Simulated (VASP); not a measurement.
GaSb, 2 atoms in the cell. It takes space group I-4m2 (No. 119, tetragonal). Conventional cell: a = 4.537 Å, b = 4.537 Å, c = 5.806 Å, α = 90.00°, β = 90.00°, γ = 90.00°. Ga (site symmetry -4m2) has 4 Sb at 2.69 Å within 3.6 Å. Within 3.6 Å of Sb (site symmetry -4m2) lie 4 Ga at 2.69 Å.  This cell differs from its parent crystal: strain +0.050 along x and y, -0.050 along z.

| Property | Result |
| --- | --- |
| Program | VASP 6.6.1 |
| Task | single point |
| Functional | PBEsol |
| Potentials or basis | VASP PAW PBE potentials, release 64 (Ga_d, Sb) |
| Cutoff | 520 eV |
| k mesh | 18 × 18 × 18 |
| Occupations | gaussian, width 0.15 eV |
| Spin | no spin polarisation |
| Dipole correction | no |
| Further INCAR settings | ALGO = Normal; EDIFF = 1e-07; NBANDS = 16 |

Potentials or basis: VASP PAW PBE potentials, release 64 (Ga_d, Sb).

The run is started by

```bash
$ cat potpaw_PBE.64/Ga_d/POTCAR potpaw_PBE.64/Sb/POTCAR > POTCAR
$ mpirun -np 1 vasp_std > vasp.out
```

Hardware: 1 thread of Intel Xeon 8259CL (shared host).

Problem. How long does it take, and how much memory?

Solution. It took 8.7 min on 1 thread of Intel Xeon 8259CL (shared host), peak memory 0.57 GiB. Counts: scf iterations 13, k points 480.
